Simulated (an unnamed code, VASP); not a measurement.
Two plane-wave programs on Bi

Contents of INCAR:

```
SYSTEM = Bi
PREC = Accurate ; ENCUT = 520
EDIFF = 1E-7 ; ISMEAR = 0
SIGMA = 0.1 ; LREAL = .FALSE.
LASPH = .TRUE. ; NELM = 60
ALGO = Fast ; ISIF = 2
LWAVE = .FALSE. ; LCHARG = .FALSE.
GGA = PE ; NBANDS = 14
```

File KPOINTS:

```
regular mesh
0
G
  16 16 16
  0 0 0
```

The input POSCAR:

```
Bi
1.0
   -4.4044502786      4.4044502786      1.4370301493
    4.4044502786     -4.4044502786      1.4370301493
    4.4044502786      4.4044502786     -1.4370301493
Bi
1
Direct
    0.0000000000      0.0000000000      0.0000000000
```

Input for the unnamed code:

```yaml
crystal:
  lattice:
    - [-4.4044502786, 4.4044502786, 1.4370301493]
    - [4.4044502786, -4.4044502786, 1.4370301493]
    - [4.4044502786, 4.4044502786, -1.4370301493]
  atoms:
    - { symbol: Bi, position: [0.0, 0.0, 0.0] }
basis:
  ecutwfc: 420
kpoints:
  mp_grid: { grid: [16, 16, 16] }
hamiltonian:
  xc: pbe
scf:
  occupations: { method: gaussian, width: 0.1 }
output:
  forces: true
  stress: true
  eigenvalues: true
```

Alike in both runs: task single point; functional PBE; k mesh 16 × 16 × 16; occupations gaussian, width 0.1 eV; no spin polarisation.

|  | VASP | unnamed code |
| --- | --- | --- |
| version | VASP 6.6.1 | unnamed code |
| potentials or method | VASP PAW PBE potentials, release 64 (Bi_d) | scalar-relativistic, plane waves, PAW |
| plane-wave cutoff (eV) | 520 | 420 |
| valence electrons in the cell | 15 | 15 |

```csv
,VASP,unnamed code,unnamed code less VASP
gap on the k mesh at the Fermi level (eV),none,none,-
pressure (GPa),0.1,0.2,+0.03
"traceless stress, the component that is largest in VASP (GPa)",0.42,0.45,+0.032
```

A gap of «none» marks a metal or a gap that the smearing closes. With one functional, cell and mesh, what is left measures potentials, basis and numerics.

Neither program's run includes spin-orbit coupling.

How long it took:

|  | unnamed code | VASP |
| --- | --- | --- |
| wall time | 43 s | not given |
| run on | 1 thread | 1 core |
| processor | not recorded | Intel Xeon 6975P-C (Granite Rapids) |
| launch command | `dft run input.yaml --threads 1 --pin off --max-ram 1331MiB --backend cpu --events-out ev --progress --plain --runs-dir out` | `mpirun -np 1 vasp_std > vasp.out` |

Each run was timed once on a host shared with other jobs, which can slow it. A run may also have computed things that aren't shown. The unnamed code was a development build. These times show the scale of the cost.
